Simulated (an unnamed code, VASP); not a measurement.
# One calculation of WS3, two programs

Contents of INCAR:

```
PREC = Accurate
ENCUT = 600
EDIFF = 1E-6
ISMEAR = 0
SIGMA = 0.1
LREAL = F
LASPH = T
NELM = 100
ALGO = Normal
ISIF = 3
LWAVE = F
LCHARG = F
GGA = PS
IBRION = 2
NSW = 100
EDIFFG = -0.005
```

File KPOINTS:

```
Automatic mesh
0
Gamma
  6 6 8
```

The input POSCAR:

```
WS3
1.0
    6.5280694462      0.0000000000      0.0000000000
    0.0000000000      6.5280694462      0.0000000000
    0.0000000000      0.0000000000      4.6754976042
W S
2 6
Direct
    0.5000000000      0.0000000000      0.9519107119
    0.0000000000      0.5000000000      0.0480892881
    0.2500000000      0.7500000000      0.0000000000
    0.7500000000      0.7500000000      0.0000000000
    0.7500000000      0.2500000000      0.0000000000
    0.2500000000      0.2500000000      0.0000000000
    0.5000000000      0.0000000000      0.4765015532
    0.0000000000      0.5000000000      0.5234984468
```

Input for the unnamed code:

```yaml
crystal:
  lattice:
    - [6.5280694462, 0.0, 0.0]
    - [0.0, 6.5280694462, 0.0]
    - [0.0, 0.0, 4.6754976042]
  atoms:
    - { symbol: W, position: [0.5, 0.0, 0.9519107119] }
    - { symbol: W, position: [0.0, 0.5, 0.0480892881] }
    - { symbol: S, position: [0.25, 0.75, 0.0] }
    - { symbol: S, position: [0.75, 0.75, 0.0] }
    - { symbol: S, position: [0.75, 0.25, 0.0] }
    - { symbol: S, position: [0.25, 0.25, 0.0] }
    - { symbol: S, position: [0.5, 0.0, 0.4765015532] }
    - { symbol: S, position: [0.0, 0.5, 0.5234984468] }
basis:
  ecutwfc: 420
kpoints:
  mp_grid: { grid: [6, 6, 8] }
hamiltonian:
  xc: pbesol
scf:
  occupations: { method: gaussian, width: 0.1 }
output:
  forces: true
  stress: true
  eigenvalues: true
relax:
  adjacent_minimum: "off"
  f_tol: 0.005
  max_steps: 80
  cell: { stress_tol: 0.05 }
```

Alike in both runs: task relaxation of cell and atoms; functional PBEsol; k mesh 6 × 6 × 8; occupations gaussian, width 0.1 eV; no spin polarisation.

|  | VASP | unnamed code |
| --- | --- | --- |
| version | VASP 6.6.1 | unnamed code |
| potentials or method | VASP PAW PBE potentials, release 64 (W_sv, S) | scalar-relativistic, plane waves, PAW |
| plane-wave cutoff (eV) | 600 | 420 |
| valence electrons in the cell | 64 | 64 |

```csv
,VASP,unnamed code,unnamed code less VASP
"gap on the k mesh at the Fermi level, each at its own relaxed structure (eV)",none,none,-
relaxed volume (Å³/atom),24.93,24.91,-0.020
relaxed length of the cell vector where the two differ most in proportion (Å),6.530,6.528,-0.0017
```

VASP's potentials were made for PBE, not for PBEsol. A gap of «none» marks a metal or a gap that the smearing closes.

Neither program's run includes spin-orbit coupling.

Time and hardware:

- unnamed code: 23 s of wall time on 4 threads of an Intel Xeon Platinum 8259CL (Skylake/Cascade Lake), started by `dft run input.yaml --threads 4 --pin off --max-ram 12288MiB --backend cpu --events-out ev --progress --plain --runs-dir out`.

Each time is that of a single run on a shared host, so it is rough. The unnamed code's time covers its whole relaxation, of 2 steps. The unnamed code was a development build.
